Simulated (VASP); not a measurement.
# WSe2 (v_r1.a): single point with PBEsol+D4

The system is WSe2 (v_r1.a), a slab with vacuum.

```
Se W
1.0
     3.21377    0.00000    0.00000
    -1.60689    2.78321    0.00000
     0.00000    0.00000   21.56000
Se W
2 1
Direct
  0.66667 0.33333 0.34977
  0.66667 0.33333 0.50680
  0.33333 0.66667 0.42821
```

```yaml
Program: VASP 6.6.1
Task: single point
Functional: PBEsol
Dispersion: D4
Potentials_or_basis: VASP PAW PBE potentials, release 64 (Se, W_sv)
Cutoff: 400 eV
k_mesh: 12 × 12 × 1
Occupations: gaussian, width 0.04 eV
Spin: no spin polarisation
```

- Largest force: 0.077 eV/Å
- Band gap on the k mesh: 1.60 eV, indirect (least direct gap 1.94 eV)
- Dispersion energy per atom: -0.199 eV

Forces on the atoms (eV/Å):
```
Se   0.000  0.000 -0.077
Se   0.000  0.000  0.027
W    0.000  0.000  0.050
```

Levels at points of the mesh, in eV from the valence-band top:
```tsv
k point	band 9	band 10	band 11	band 12	band 13	band 14	band 15	band 16	band 17	band 18
(0.00, 0.00, 0.00)	-2.22	-2.22	-1.01	-1.01	-0.63	3.23	3.23	3.39	3.39	4.43
(0.50, 0.00, 0.00)	-4.33	-2.94	-2.35	-1.08	-0.68	2.77	2.93	3.79	4.61	4.67
```

Run time: 71 s on 1 thread of Intel(R) Xeon(R) Platinum 8375C CPU @ 2.90GHz (Ice Lake) (shared host), peak memory 0.28 GiB.

Caveat: the PAW data sets were made with another functional, which shifts forces and pressure a little; spin-orbit coupling is left out, which moves the levels of the heavy elements.
